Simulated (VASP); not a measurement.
# HfTe5Mo (P3m1) in VASP: relaxation of cell and atoms with PBE

Aim: the relaxation of cell and atoms of HfTe5Mo with PBE.

Program: VASP 6.6.1. These are calculated values, not measurements. Logs are shortened: lines on timing, memory, paths and dates and some standing lists are left out, and cuts for length are marked.

## 1. The cell of the first run

The structure is trigonal, space group P3m1 (No. 156). Conventional cell: a = 3.700 Å, b = 3.700 Å, c = 16.900 Å, α = 90.00°, β = 90.00°, γ = 120.00°. Within 3.7 Å of Hf (site symmetry 3m) lie 6 Te at 2.77 Å and 6 Hf at 3.70 Å. Te (site symmetry 3m) has 3 Hf at 2.77 Å and 6 Te at 3.70 Å within 3.7 Å. Te (site symmetry 3m) has 3 Hf at 2.77 Å and 6 Te at 3.70 Å within 3.7 Å. Te (site symmetry 3m) has 3 Mo at 2.79 Å and 7 Te at 3.60 to 3.70 Å within 3.7 Å. Te (site symmetry 3m) has 3 Mo at 2.80 Å and 7 Te at 3.60 to 3.70 Å within 3.7 Å. Within 5.1 Å of Te (site symmetry 3m) lie 12 Te at 3.70 to 3.88 Å and 1 Mo at 5.05 Å. Mo (site symmetry 3m) has 6 Te at 2.79 to 2.80 Å and 6 Mo at 3.70 Å within 3.7 Å.

## 2. Relaxation of cell and atoms, PBE

Contents of INCAR:

```
SYSTEM = HfTe5Mo
ALGO = Normal
EDIFF = 1E-7
EDIFFG = -0.08
ENCUT = 500
GGA = PE
GGA_COMPAT = .False.
IBRION = 2
ISIF = 3
ISMEAR = 0
LASPH = .True.
LCHARG = .False.
LREAL = .False.
LWAVE = .False.
NELM = 120
NELMIN = 4
NSW = 36
PREC = Accurate
SIGMA = 0.2
```

Contents of KPOINTS:

```
k-points
0
Gamma
  5 5 1
  0 0 0
```

Contents of POSCAR:

```
HfTe5Mo
1.0
    3.7000000000      0.0000000000      0.0000000000
   -1.8500000000      3.2042939900      0.0000000000
    0.0000000000      0.0000000000     16.9000000000
Hf Te Mo
1 5 1
Direct
    0.0000000000      0.0000000000      0.0000000000
    0.3333333300      0.6666666700      0.1040000000
    0.6666666700      0.3333333300      0.8960000000
    0.0000000000      0.0000000000      0.2990000000
    0.0000000000      0.0000000000      0.5120000000
    0.3333333300      0.6666666700      0.7040000000
    0.3333333300      0.6666666700      0.4050000000
```

Potentials or basis: VASP PAW PBE potentials, release 64 (Hf_pv, Te, Mo_sv).

The run is started by

```bash
$ cat potpaw_PBE.64/Hf_pv/POTCAR potpaw_PBE.64/Te/POTCAR potpaw_PBE.64/Mo_sv/POTCAR > POTCAR
$ mpirun -np 1 vasp_std > vasp.out
```

OUTCAR:

```text
SYSTEM = HfTe5Mo
   EDIFF = 1E-7
   EDIFFG = -0.08
   ENCUT = 500
   GGA = PE
   IBRION = 2
   ISIF = 3
   ISMEAR = 0
   LASPH = .True.
   LREAL = .False.
   NELM = 120
   NELMIN = 4
   NSW = 36
   PREC = Accurate

 ion  position               nearest neighbor table
   1  0.000  0.000  0.000-   2 2.77   3 2.77   2 2.77   3 2.77   3 2.77   2 2.77
   2  0.333  0.667  0.104-   1 2.77   1 2.77   1 2.77
   3  0.667  0.333  0.896-   1 2.77   1 2.77   1 2.77
   4  0.000  0.000  0.299-   7 2.79   7 2.79   7 2.79   5 3.60
   5  0.000  0.000  0.512-   7 2.80   7 2.80   7 2.80   4 3.60
   6  0.333  0.667  0.704-
   7  0.333  0.667  0.405-   4 2.79   4 2.79   4 2.79   5 2.80   5 2.80   5 2.80

  LATTYP: Found a hexagonal cell.
 ALAT       =     3.7000000000
 C/A-ratio  =     4.5675675676

  Lattice vectors:

 A1 = (   3.7000000000,   0.0000000000,   0.0000000000)
 A2 = (  -1.8500000000,   3.2042939900,   0.0000000000)
 A3 = (   0.0000000000,   0.0000000000,  16.9000000000)

Analysis of symmetry for initial positions (statically):
=====================================================================
 Subroutine PRICEL returns:
 Original cell was already a primitive cell.

 Routine SETGRP: Setting up the symmetry group for a
 hexagonal supercell.

 Subroutine GETGRP returns: Found  6 space group operations
 (whereof  6 operations were pure point group operations)
 out of a pool of 24 trial point group operations.

The static configuration has the point symmetry C_3v.

Analysis of symmetry for dynamics (positions and initial velocities):
=====================================================================
 Subroutine PRICEL returns:
 Original cell was already a primitive cell.

 Routine SETGRP: Setting up the symmetry group for a
 hexagonal supercell.

 Subroutine GETGRP returns: Found  6 space group operations
 (whereof  6 operations were pure point group operations)
 out of a pool of 24 trial point group operations.

The dynamic configuration has the point symmetry C_3v.

 Subroutine INISYM returns: Found  6 space group operations
 (whereof  6 operations are pure point group operations),
 and found     1 'primitive' translations

----------------------------------------------------------------------------------------

                                     Primitive cell

  volume of cell :     200.3645

  direct lattice vectors                    reciprocal lattice vectors
     3.700000000  0.000000000  0.000000000     0.270270270  0.156040613  0.000000000
    -1.850000000  3.204293990  0.000000000     0.000000000  0.312081227  0.000000000
     0.000000000  0.000000000 16.900000000     0.000000000  0.000000000  0.059171598

  length of vectors
     3.700000000  3.699999997 16.900000000     0.312081227  0.312081227  0.059171598

  position of ions in fractional coordinates (direct lattice)
     0.000000000  0.000000000  0.000000000
     0.333333330  0.666666670  0.104000000
     0.666666670  0.333333330  0.896000000
     0.000000000  0.000000000  0.299000000
     0.000000000  0.000000000  0.512000000
     0.333333330  0.666666670  0.704000000
     0.333333330  0.666666670  0.405000000

  ion indices of the primitive-cell ions
   primitive index   ion index
                 1           1
                 2           2
                 3           3
                 4           4
                 5           5
                 6           6
                 7           7

----------------------------------------------------------------------------------------

 KPOINTS: k-points

Automatic generation of k-mesh.
 Grid dimensions read from file:
 generate k-points for:    5    5    1

 Generating k-lattice:

  Cartesian coordinates                     Fractional coordinates (reciprocal lattice)
     0.054054054  0.031208123  0.000000000     0.200000000  0.000000000  0.000000000
     0.000000000  0.062416245  0.000000000     0.000000000  0.200000000  0.000000000
     0.000000000  0.000000000  0.059171598     0.000000000  0.000000000  1.000000000

  Length of vectors
     0.062416245  0.062416245  0.059171598

  Shift w.r.t. Gamma in fractional coordinates (k-lattice)
     0.000000000  0.000000000  0.000000000

 Subroutine IBZKPT returns following result:
 ===========================================

 Found      5 irreducible k-points:

 Following reciprocal coordinates:
            Coordinates               Weight
  0.000000  0.000000  0.000000      1.000000
  0.200000  0.000000  0.000000      6.000000
  0.400000  0.000000  0.000000      6.000000
  0.200000  0.200000  0.000000      6.000000
  0.400000  0.200000  0.000000      6.000000
   k-points           NKPTS =      5   k-points in BZ     NKDIM =      5   number of bands    NBANDS=     32
   number of dos      NEDOS =    301   number of ions     NIONS =      7
   total plane-waves  NPLWV =  98784
   dimension x,y,z NGX =    28 NGY =   28 NGZ =  126
   dimension x,y,z NGXF=    56 NGYF=   56 NGZF=  252
   ions per type =               1   5   1
   NGX,Y,Z   is equivalent  to a cutoff of  12.58, 12.58, 12.39 a.u.
   NGXF,Y,Z  is equivalent  to a cutoff of  25.16, 25.16, 24.79 a.u.
 SYSTEM =  HfTe5Mo
   PREC   = accura    normal or accurate (medium, high low for compatibility)
   ISTART =      0    job   : 0-new  1-cont  2-samecut
   ICHARG =      2    charge: 1-file 2-atom 10-const
   ISPIN  =      1    spin polarized calculation?
   LNONCOLLINEAR =      F non collinear calculations
   LSORBIT =      F    spin-orbit coupling
   LASPH  =      T    aspherical Exc in radial PAW
   ENCUT  =  500.0 eV  36.75 Ry    6.06 a.u.   6.75  6.75 30.81*2*pi/ulx,y,z
   NELM   =    120;   NELMIN=  4; NELMDL= -5     # of ELM steps
   EDIFF  = 0.1E-06   stopping-criterion for ELM
   LREAL  =      F    real-space projection
   EDIFFG = -.8E-01   stopping-criterion for IOM
   NSW    =     36    number of steps for IOM
   IBRION =      2    ionic relax: 0-MD 1-quasi-New 2-CG
   NFREE  =      1    steps in history (QN), initial steepest desc. (CG)
   ISIF   =      3    stress and relaxation
   ISYM   =      2    0-nonsym 1-usesym 2-fastsym
   POTIM  = 0.5000    time-step for ionic-motion
   TEBEG  =    0.0;   TEEND  =   0.0 temperature during run
   PSTRESS=    0.0 pullay stress
   NELECT =      54.0000    total number of electrons
   NUPDOWN=      -1.0000    fix difference up-down
   EMIN   =  10.00;   EMAX   =-10.00  energy-range for DOS
   EFERMI =   0.00;   METHOD = LEGACY
   ISMEAR =     0;   SIGMA  =   0.20  broadening in eV -4-tet -1-fermi 0-gaus
   EFERMI_NEDOS =   21; number of points for ismear=-14 and -15
   IALGO  =     38    algorithm
   IMIX   =      4    mixing-type and parameters
     AMIX     =   0.40;   BMIX     =  1.00
     AMIX_MAG =   1.60;   BMIX_MAG =  1.00
  volume/ion in A,a.u.               =      28.62       193.16
  Fermi-wavevector in a.u.,A,eV,Ry     =   1.057465  1.998318 15.214461  1.118231
  Thomas-Fermi vector in A             =   2.192738
   LORBIT       =      0    0 simple, 1 ext, 2 COOP (PROOUT), +10 PAW based schemes
   GGA     = PE    functional components
   LHFCALC =     F    Hartree Fock is set to
   AEXX    =    0.0000 exact exchange contribution
   IVDW    =     0    specifies the selected vdW correction
   LEPSILON=     F    determine dielectric tensor
   LRPA    =     F    only Hartree local field effects (RPA)
 conjugate gradient relaxation of ions
 non-spin polarized calculation
 Gauss-broadening in eV      SIGMA  =   0.20
  energy-cutoff  :      500.00
  volume of cell :      200.36
 maximum number of plane-waves:      5125
 NGX is ok and might be reduce to    28

--------------------------------------- Ionic step        1  -------------------------------------------

 number of electron      54.0000003 magnetization

 Free energy of the ion-electron system (eV)
  ---------------------------------------------------
  ext. energy  EPLUGINS =         0.00000000
  ---------------------------------------------------
  free energy    TOTEN  =       -38.37870672 eV

  energy without entropy =      -38.29299351  energy(sigma->0) =      -38.33585012

------------------------ aborting loop because EDIFF is reached ----------------------------------------

  FORCE on cell =-STRESS in cart. coord.  units (eV):
  Direction    XX          YY          ZZ          XY          YZ          ZX
  --------------------------------------------------------------------------------------
  -------------------------------------------------------------------------------------
  Total        1.3388039      1.3388039      2.7428562      0.0000000      0.0000000      0.0000000
  in kB       10.7054955     10.7054954     21.9327371      0.0000000      0.0000000      0.0000000
  external PRESSURE =      14.4479093 kB  Pullay stress =       0.0000000 kB
[... 104 lines left out ...]
  FREE ENERGIE OF THE ION-ELECTRON SYSTEM (eV)
  ---------------------------------------------------
  free  energy   TOTEN  =       -38.5221394594 eV

  energy  without entropy=      -38.4196371728  energy(sigma->0) =      -38.47088832

[... ionic steps 4 to 20 ...]

--------------------------------------- Ionic step       21  -------------------------------------------

 number of electron      53.9999997 magnetization

------------------------ aborting loop because EDIFF is reached ----------------------------------------
[... 77 lines left out ...]
--------------------------------------- Ionic step       23  -------------------------------------------

 number of electron      53.9999999 magnetization

 Free energy of the ion-electron system (eV)
  ---------------------------------------------------
  ext. energy  EPLUGINS =         0.00000000
  ---------------------------------------------------
  free energy    TOTEN  =       -38.65764751 eV

  energy without entropy =      -38.55010945  energy(sigma->0) =      -38.60387848

 E-fermi :   6.5340     XC(G=0):  -9.9313

 val. band max:        6.4856965657   @ k =   0.2000   0.0000   0.0000
 cond. band min:       6.5391343294   @ k =   0.2000   0.2000   0.0000
 fundamental gap:      0.0534377638
 Fermi energy:         6.5339743755

 k-point     1 :       0.0000    0.0000    0.0000
  band No.  band energies     occupation
      1     -54.4684      2.00000
      2     -28.5533      2.00000
      3     -28.5428      2.00000
      4     -28.5428      2.00000
      5     -24.4072      2.00000
      6     -24.3209      2.00000
[... 24 lines left out ...]
     31       8.4566      0.00000
     32       8.9719      0.00000

 k-point     2 :       0.2000    0.0000    0.0000
  band No.  band energies     occupation
      1     -54.4666      2.00000
      2     -28.5715      2.00000
      3     -28.5495      2.00000
      4     -28.5469      2.00000
      5     -24.3955      2.00000
      6     -24.3753      2.00000
[... 24 lines left out ...]
     31       8.4808      0.00000
     32       8.4976      0.00000

 k-point     3 :       0.4000    0.0000    0.0000
  band No.  band energies     occupation
      1     -54.4635      2.00000
      2     -28.6176      2.00000
      3     -28.5603      2.00000
      4     -28.5367      2.00000
      5     -24.4623      2.00000
      6     -24.3760      2.00000
[... 24 lines left out ...]
     31       7.8460      0.00000
     32       9.2372      0.00000

 k-point     4 :       0.2000    0.2000    0.0000
  band No.  band energies     occupation
      1     -54.4641      2.00000
      2     -28.6016      2.00000
      3     -28.5656      2.00000
      4     -28.5386      2.00000
      5     -24.4316      2.00000
      6     -24.3802      2.00000
[... 24 lines left out ...]
     31       8.0476      0.00000
     32       8.2643      0.00000

 k-point     5 :       0.4000    0.2000    0.0000
  band No.  band energies     occupation
      1     -54.4626      2.00000
      2     -28.6162      2.00000
      3     -28.5794      2.00000
      4     -28.5335      2.00000
      5     -24.4581      2.00000
      6     -24.3915      2.00000
[... 58 lines left out ...]
  FREE ENERGIE OF THE ION-ELECTRON SYSTEM (eV)
  ---------------------------------------------------
  free  energy   TOTEN  =       -38.6576475097 eV

  energy  without entropy=      -38.5501094524  energy(sigma->0) =      -38.60387848

 reached required accuracy - stopping structural energy minimisation
```

It took 21 min on 1 thread of AMD EPYC 7R43 (Zen 3), shared host; peak memory 0.28 GiB.

What came out:

```
Free energy                           : -38.6576 eV
Relaxed volume                        : 28.11 Å³/atom
Relaxed cell                          : a = 3.666 Å, b = 3.666 Å, c = 16.904 Å, α = 90.00°, β = 90.00°, γ = 120.00°
Space group after relaxing (to 0.1 Å) : P3m1 (No. 156)
Energy gained by relaxing             : 39.8 meV/atom
Ionic steps                           : 23
Pressure after relaxing               : 0.1 GPa
Largest force after relaxing          : 0.061 eV/Å
Band gap on the k mesh                : zero (bands 27 and 28 overlap by 1.78 eV)
```

Forces on the atoms (eV/Å):
```
Hf   0.000  0.000 -0.030
Te   0.000  0.000  0.047
Te   0.000  0.000 -0.046
Te   0.000  0.000  0.061
Te   0.000  0.000 -0.013
Te   0.000  0.000 -0.015
Mo   0.000  0.000 -0.005
```

The path:
```
step  energy change (eV)  largest force (eV/Å)  pressure (GPa)  volume (Å³)
   1              0.0000                1.5045            1.44       200.36
   2             -0.1426                0.7909           -1.99       207.94
   3             -0.1434                0.7760           -1.75       207.35
   4             -0.2355                0.2355           -0.16       201.84
   5             -0.2364                0.2775            0.04       201.26
   6             -0.2458                0.1685           -0.16       200.72
   7             -0.2488                0.1406           -0.37       200.13
   8             -0.2508                0.1569            0.39       197.42
   9             -0.2515                0.1230            0.13       198.31
  10             -0.2541                0.0854            0.06       198.23
  11             -0.2562                0.3037           -0.16       197.99
  12             -0.2564                0.2457           -0.11       198.05
  13             -0.2578                0.2344           -0.06       197.89
  14             -0.2613                0.1998            0.07       197.42
  15             -0.2656                0.2463            0.36       196.47
  16             -0.2625                0.4299            0.97       194.58
  17             -0.2664                0.3005            0.54       195.91
  18             -0.2684                0.2787            0.46       196.06
  19             -0.2730                0.2142            0.22       196.50
  20             -0.2755                0.2267           -0.23       197.39
  21             -0.2757                0.2042           -0.14       197.21
  22             -0.2773                0.1447           -0.07       197.06
  23             -0.2789                0.0613            0.08       196.75
```

Final structure:
```xyz
7
Lattice="3.6661 0.0000 0.0000 -1.8330 3.1749 0.0000 0.0000 0.0000 16.9039" Properties=species:S:1:pos:R:3 pbc="T T T"
Hf    0.0000    0.0000   16.7614
Te    0.0000    2.1166    1.7756
Te    1.8330    1.0583   14.8425
Te    0.0000    0.0000    5.2109
Te    0.0000    0.0000    8.7482
Te    0.0000    2.1166   11.9475
Mo    0.0000    2.1166    6.9771
```

Caveat: the k points lie up to 0.40 Å⁻¹ apart in the final cell, too coarse for converged energies and pressures of a metal; spin-orbit coupling is left out, which moves the levels of the heavy elements; this functional lacks dispersion, which binds layers or chains, so the pressure and a relaxed spacing across them are unreliable; the relaxation stopped at a loose force limit of 0.08 eV/Å, so its end isn't a converged minimum.

The gap in the log of VASP goes by the Fermi energy; the results here count the filled bands.